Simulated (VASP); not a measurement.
The system is SnSe2.

```
Sn Se
1.0
     3.81100    0.00000    0.00000
    -1.90550    3.30042    0.00000
     0.00000    0.00000    6.13600
Sn Se
1 2
Cartesian
  0.0000 0.0000 0.0000
  0.0000 2.2003 1.5279
  1.9055 1.1001 4.6081
```

- Program: VASP 6.6.1
- Task: relaxation of cell and atoms
- Functional: PBEsol
- Potentials or basis: VASP PAW PBE potentials, release 64 (Sn_d, Se)
- Cutoff: 500 eV
- k mesh: 6 × 6 × 4
- Occupations: gaussian, width 0.01 eV
- Spin: no spin polarisation

At the start: pressure 2.7 GPa; volume 25.73 Å³/atom.

Q: How do energy, volume and symmetry change on relaxing?

A: Over 14 steps the energy falls by 12.6 meV/atom and the volume is 25.99 Å³/atom (+1.0 %); space group P-3m1 (No. 164, to 0.1 Å) before and after.

Step by step:
| step | energy change (eV) | largest force (eV/Å) | pressure (GPa) | volume (Å³) |
| --- | --- | --- | --- | --- |
| 1 | 0.0000 | 0.6139 | 2.66 | 77.18 |
| 2 | -0.0123 | 0.2795 | -2.36 | 82.05 |
| 3 | -0.0331 | 0.0940 | -0.33 | 79.83 |
| 4 | -0.0331 | 0.1036 | -0.27 | 79.78 |
| 5 | -0.0357 | 0.0610 | -0.14 | 79.39 |
| 6 | -0.0362 | 0.0253 | -0.01 | 79.07 |
| 7 | -0.0362 | 0.0281 | -0.01 | 79.09 |
| 8 | -0.0364 | 0.0220 | -0.04 | 79.06 |
| 9 | -0.0367 | 0.0040 | -0.12 | 78.94 |
| 10 | -0.0370 | 0.0312 | -0.29 | 78.71 |
| 11 | -0.0371 | 0.0300 | -0.27 | 78.68 |
| 12 | -0.0372 | 0.0259 | -0.24 | 78.58 |
| 13 | -0.0375 | 0.0176 | -0.17 | 78.38 |
| 14 | -0.0377 | 0.0012 | -0.02 | 77.98 |

Final structure:
```
Sn Se
1.0
     3.82260    0.00000    0.00000
    -1.91130    3.31047    0.00000
     0.00000    0.00000    6.16256
Sn Se
1 2
Direct
  0.00000 0.00000 0.00000
  0.33333 0.66667 0.25737
  0.66667 0.33333 0.74263
```

Caveat: the PAW data sets were made with another functional, which shifts forces and pressure a little; this functional lacks dispersion, which binds layers or chains, so the pressure and a relaxed spacing across them are unreliable.

The PBEsol cell relaxation behind this (3 atoms in its input) took 7 min on one MPI rank of Intel Xeon 8259CL. Launch command: `mpirun -np 1 vasp_std > vasp.out`. The host was shared with other jobs.
